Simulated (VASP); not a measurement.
A run of VASP 6.6.1 is set up as follows.

File INCAR:

```
SYSTEM = CaB6
ALGO = Normal ; EDIFF = 1E-6
ENCUT = 500 ; GGA = PE
GGA_COMPAT = .FALSE. ; ISIF = 2
ISMEAR = 0 ; LASPH = .TRUE.
LCHARG = .TRUE. ; LELF = .TRUE.
LREAL = .FALSE. ; LVHAR = .TRUE.
LWAVE = .FALSE. ; NBANDS = 23
NELM = 120 ; PREC = Accurate
SIGMA = 0.2
```

Contents of KPOINTS:

```
k-points
0
G
  4 4 4
  0 0 0
```

File POSCAR:

```
CaB6
1.0
    2.2764493802      1.3143086625      4.6529997533
   -2.2764493802      1.3143086625      4.6529997533
    0.0000000000     -2.6286173249      4.6529997533
Ca B
1 6
Direct
    0.0000000000      0.0000000000      0.0000000000
    1.0685384794      0.6946961517      0.6946825587
    0.6946825587      1.0685384794      0.6946961517
    0.6946961517      0.6946825587      1.0685384794
    0.3053174413      0.3053038483     -0.0685384794
    0.3053038483     -0.0685384794      0.3053174413
   -0.0685384794      0.3053174413      0.3053038483
```

Potentials or basis: VASP PAW PBE potentials, release 64 (Ca_sv, B).

Run with:

```sh
$ cat potpaw_PBE.64/Ca_sv/POTCAR potpaw_PBE.64/B/POTCAR > POTCAR
$ mpirun -np 1 vasp_std > vasp.out
```

(1) What does it give for the largest force?

(2) Estimate the band gap on the k mesh.

(3) Predict the pressure.

Answers

(1) 0.008 eV/Å.

(2) zero (bands 14 and 15 overlap by 1.32 eV).

(3) 0.2 GPa.

Caveat: the k points lie up to 0.41 Å⁻¹ apart, too coarse for converged energies and pressures of a metal.

Timing: the PBE single point behind this (7 atoms in its input) needed 46 s of wall time on one MPI rank of Intel Xeon 8259CL. The host was shared, so the time is rough.
